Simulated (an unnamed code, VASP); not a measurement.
## One calculation of Ru, two programs

POSCAR

```
Ru
1.0
    0.0000000000      2.6351714020      2.6351714020
    2.6351714020      0.0000000000      2.6351714020
    2.6351714020      2.6351714020      0.0000000000
Ru
2
Direct
    0.1250000000      0.1250000000      0.1250000000
    0.8750000000      0.8750000000      0.8750000000
```

INCAR.step1

```
ALGO     = Normal         # electronic algorithm
EDIFF    = 1E-4           # SCF threshold, eV
ENCUT    = 600            # plane-wave cutoff, eV
GGA      = PE             # functional
ISMEAR   = -1             # smearing method
LASPH    = T              # aspherical terms in the spheres
LCHARG   = F              # write CHGCAR
LREAL    = F              # projectors in reciprocal space
LWAVE    = T              # write WAVECAR
NELM     = 60             # most SCF steps
PREC     = Accurate       # precision mode
SIGMA    = 0.1            # smearing width, eV
```

The input INCAR.step2:

```
ALGO     = Normal         # electronic algorithm
EDIFF    = 1E-6           # SCF threshold, eV
EDIFFG   = -0.01          # ionic threshold
ENCUT    = 600            # plane-wave cutoff, eV
IBRION   = 2              # ionic algorithm
ISIF     = 3              # what is computed and relaxed
ISMEAR   = -1             # smearing method
ISTART   = 1            
LASPH    = T              # aspherical terms in the spheres
LCHARG   = F              # write CHGCAR
LMIXTAU  = T            
LREAL    = F              # projectors in reciprocal space
LWAVE    = F              # write WAVECAR
METAGGA  = R2SCAN         # meta-GGA
NELM     = 60             # most SCF steps
NSW      = 80             # ionic steps
PREC     = Accurate       # precision mode
SIGMA    = 0.1            # smearing width, eV
```

Contents of KPOINTS:

```
k-points
0
Gamma
  10 10 10
```

Input for the unnamed code:

```yaml
crystal:
  lattice:
    - [0.0, 2.635171402, 2.635171402]
    - [2.635171402, 0.0, 2.635171402]
    - [2.635171402, 2.635171402, 0.0]
  atoms:
    - { symbol: Ru, position: [0.125, 0.125, 0.125] }
    - { symbol: Ru, position: [0.875, 0.875, 0.875] }
hamiltonian:
  xc: r2scan
  pseudopotentials:
    kind: paw
    paw:
      Ru: "pseudopotentials/Ru.paw"
basis:
  ecutwfc: 500
  fft_grid_basis: typed
kpoints:
  mp_grid: { grid: [10, 10, 10], shift: [0, 0, 0] }
magnetization:
  spin_polarized: false
scf:
  occupations: { method: fermi_dirac, width: 0.1 }
relax:
  max_steps: 60
  f_tol: 0.01
  cell: {}
```

Alike in both runs: task relaxation of cell and atoms; functional r2SCAN; k mesh 10 × 10 × 10; occupations fermi-dirac, width 0.1 eV; no spin polarisation.

```csv
,VASP,unnamed code
version,VASP 6.6.1,unnamed code
potentials or method,"VASP PAW PBE potentials, release 64 (Ru_pv)","plane waves (500 eV) with PAW, scalar-relativistic"
plane-wave cutoff (eV),600,500
valence electrons in the cell,28,32
```

|  | VASP | unnamed code | unnamed code less VASP |
| --- | --- | --- | --- |
| relaxed volume (Å³/atom) | 19.92 | 19.84 | -0.085 |
| relaxed length of the cell vector where the two differ most in proportion (Å) | 3.834 | 3.828 | -0.0054 |

VASP's potentials were made for PBE, not for r2SCAN. VASP's potentials hold 28 valence electrons a cell and the unnamed code's 32, so a difference there can come from the potentials and not from the codes.

Cost of the runs:

|  | unnamed code | VASP |
| --- | --- | --- |
| wall time | 31 s | not given |
| run on | 1 thread | 1 core |
| processor | Intel Xeon Platinum 8259CL (Skylake/Cascade Lake) | AMD EPYC 9R45 (Zen 5) |
| launch command | `dft run input.yaml --threads 1 --pin off --max-ram 3584MiB --backend cpu --events-out ev --progress --plain --runs-dir out` | `mpirun -np 1 vasp_std > vasp.out` |

Each run was timed once on a host shared with other jobs, which can slow it. The unnamed code's time covers its whole relaxation, of 5 steps. The unnamed code was a development build.
